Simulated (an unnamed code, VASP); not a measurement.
# Ba2TiO4: VASP beside the unnamed code

The input INCAR:

```
SYSTEM = Ba2TiO4
PREC = Accurate
ENCUT = 600
EDIFF = 1E-6
ISMEAR = 0
SIGMA = 0.1
LREAL = .False.
LASPH = .True.
NELM = 200
ALGO = Normal
ISIF = 2
LWAVE = .False.
LCHARG = .False.
ISPIN = 2
MAGMOM = 0 0 1 0 0 0 0
LORBIT = 11
LMAXMIX = 4
GGA = PE
NBANDS = 41
GGA_COMPAT = .False.
```

File KPOINTS:

```
regular mesh
0
Gamma
  4 4 4
  0 0 0
```

File POSCAR:

```
Ba2TiO4
1.0
    0.0000000000      3.9217415200      3.9217415200
    3.9217415200      0.0000000000      3.9217415200
    3.9217415200      3.9217415200      0.0000000000
Ba Ti O
2 1 4
Direct
    0.5000000000      0.5000000000      0.5000000000
    0.2500000000      0.2500000000      0.2500000000
    0.7500000000      0.7500000000      0.7500000000
    0.1017994300      0.1017994300      0.1017994300
    0.1017994300      0.1017994300      0.6946017000
    0.1017994300      0.6946017000      0.1017994300
    0.6946017000      0.1017994300      0.1017994300
```

Input for the unnamed code:

```yaml
crystal:
  lattice:
    - [0.0, 3.92174152, 3.92174152]
    - [3.92174152, 0.0, 3.92174152]
    - [3.92174152, 3.92174152, 0.0]
  atoms:
    - { symbol: Ba, position: [0.5, 0.5, 0.5] }
    - { symbol: Ba, position: [0.25, 0.25, 0.25] }
    - { symbol: Ti, position: [0.75, 0.75, 0.75], spin: 1.0 }
    - { symbol: O, position: [0.10179943, 0.10179943, 0.10179943] }
    - { symbol: O, position: [0.10179943, 0.10179943, 0.6946017] }
    - { symbol: O, position: [0.10179943, 0.6946017, 0.10179943] }
    - { symbol: O, position: [0.6946017, 0.10179943, 0.10179943] }
basis:
  ecutwfc: 420
kpoints:
  mp_grid: { grid: [4, 4, 4] }
hamiltonian:
  xc: pbe
scf:
  occupations: { method: gaussian, width: 0.1 }
  lower_state_search: "off"
output:
  forces: true
  stress: true
  eigenvalues: true
  populations: true
magnetization:
  spin_polarized: true
```

Alike in both runs: task single point; functional PBE; k mesh 4 × 4 × 4; occupations gaussian, width 0.1 eV; collinear spin.

|  | VASP | unnamed code |
| --- | --- | --- |
| version | VASP 6.6.1 | unnamed code |
| potentials or method | VASP PAW PBE potentials, release 64 (Ba_sv, Ti_sv, O) | scalar-relativistic, plane waves, PAW |
| plane-wave cutoff (eV) | 600 | 420 |
| valence electrons in the cell | 56 | 56 |

The unnamed code gave:

```
gap on the k mesh at the Fermi level (eV)                     : none
pressure (GPa)                                                : 15.4
rms of the force components (eV/Å)                            : 0.558
net moment per atom (μB)                                      : 0.49
size of the moment on the site where the two differ most (μB) : 2.32
```

Task: Which values does VASP return?

Result: gap on the k mesh at the Fermi level (eV): none; pressure (GPa): 22.1; rms of the force components (eV/Å): 1.620; net moment per atom (μB): 0.00; size of the moment on the site where the two differ most (μB): 0.00.

The net moments are unlike, so the other rows may belong to different states. Site moments also hang on the region over which each program counts them. Atom by atom the forces differ by 1.062 eV/Å (rms over components). A gap of «none» marks a metal or a gap that the smearing closes.

Spin-orbit coupling is off throughout.

Run times:

|  | VASP | unnamed code |
| --- | --- | --- |
| wall time | not given | 26 s |
| run on | 1 core | 1 thread |
| processor | virtual AMD Turin | Intel Xeon Platinum 8259CL (Skylake/Cascade Lake) |
| launch command | `mpirun -np 1 vasp_std > vasp.out` | `dft run input.yaml --threads 1 --pin off --max-ram 2560MiB --backend cpu --events-out ev --progress --plain --runs-dir out` |

Each run was timed once on a host shared with other jobs, which can slow it. A time includes anything else that the run computed. The unnamed code was a development build. These times show the scale of the cost.
